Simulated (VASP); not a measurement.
Al, 8 atoms in the cell. It takes space group Fm-3m (No. 225, cubic). The conventional cell has a = 4.040 Å, b = 4.040 Å, c = 4.040 Å, α = 90.00°, β = 90.00°, γ = 90.00°. Within 3.8 Å of Al (site symmetry m-3m) lie 12 Al at 2.86 Å. 

* Program: VASP 6.6.1
* Task: single point
* Functional: PBEsol
* Potentials or basis: VASP PAW PBE potentials, release 64 (Al)
* Cutoff: 500 eV
* k mesh: 6 × 6 × 6
* Occupations: fermi-dirac, width 0.0816 eV
* Spin: no spin polarisation
* Dipole correction: no
* Further INCAR settings: ALGO = Normal; EDIFF = 1e-06; NBANDS = 22

Potentials or basis: VASP PAW PBE potentials, release 64 (Al).

Run with:

```bash
$ cat potpaw_PBE.64/Al/POTCAR > POTCAR
$ mpirun -np 1 vasp_std > vasp.out
```

Hardware: 1 thread of Intel Xeon 8481C, on a shared host.

Task: Estimate the wall time of this run.

Result: It took 32 s on 1 thread of Intel Xeon 8481C, on a shared host, peak memory 0.24 GiB. Counts: scf iterations 11, k points 16.
